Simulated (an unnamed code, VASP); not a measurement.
Two plane-wave programs on Cu

The input INCAR:

```
PREC = Accurate ; ENCUT = 600
EDIFF = 1E-6 ; ISMEAR = 0
SIGMA = 0.1 ; LREAL = F
LASPH = T ; NELM = 200
ALGO = Normal ; ISIF = 2
LWAVE = F ; LCHARG = F
MAGMOM = 0 0 0 ; LORBIT = 11
LSORBIT = T ; GGA_COMPAT = F
LORBMOM = T ; LMAXMIX = 4
GGA = PS ; NBANDS = 22
```

The input KPOINTS:

```
Automatic mesh
0
Gamma
  20 20 20
```

Contents of POSCAR:

```
Cu
1.0
    0.0000000000      1.7816373414      1.7816373414
    1.7816373414      0.0000000000      1.7816373414
    1.7816373414      1.7816373414      0.0000000000
Cu
1
Direct
    0.0000000000      0.0000000000      0.0000000000
```

Input for the unnamed code:

```yaml
crystal:
  lattice:
    - [0.0, 1.7816373414, 1.7816373414]
    - [1.7816373414, 0.0, 1.7816373414]
    - [1.7816373414, 1.7816373414, 0.0]
  atoms:
    - { symbol: Cu, position: [0.0, 0.0, 0.0] }
basis:
  ecutwfc: 420
kpoints:
  mp_grid: { grid: [20, 20, 20] }
hamiltonian:
  xc: pbesol
  pseudopotentials: { kind: paw_fr, paw: { folder: soft_1 } }
scf:
  occupations: { method: gaussian, width: 0.1 }
output:
  forces: true
  stress: true
  eigenvalues: true
magnetization:
  noncollinear: true
  spin_orbit: true
```

Alike in both runs: task single point; functional PBEsol; k mesh 20 × 20 × 20; occupations gaussian, width 0.1 eV; non-collinear spin, spin-orbit coupling.

|  | VASP | unnamed code |
| --- | --- | --- |
| version | VASP 6.6.1 | unnamed code |
| potentials or method | VASP PAW PBE potentials, release 64 (Cu) | plane waves, PAW |
| plane-wave cutoff (eV) | 600 | 420 |
| valence electrons in the cell | 11 | 19 |

The unnamed code gave:

```
pressure (GPa) : 0.0
```

Q: Estimate VASP's values.

A: Pressure (GPa): 1.0.

VASP's potentials were made for PBE, not for PBEsol, and the unnamed code warns of the same on its side. The functional is the same, so the differences come from potentials, cutoffs and numerics. VASP's potentials hold 11 valence electrons a cell and the unnamed code's 19, so a difference there can come from the potentials and not from the codes.

Time and hardware:

|  | unnamed code | VASP |
| --- | --- | --- |
| wall time | 3.9 s | not given |
| run on | 2 threads | 1 core |
| processor | Intel Xeon at 2.3 GHz | virtual AMD Turin |
| launch command | `dft run input.yaml --threads 2 --pin off --max-ram 6144MiB --backend cpu --events-out ev --progress --plain --runs-dir out` | `mpirun -np 1 vasp_ncl > vasp.out` |

Each time is that of a single run on a shared host, so it is rough. A run may also have computed things that aren't shown. The unnamed code was a development build. These times show the scale of the cost.
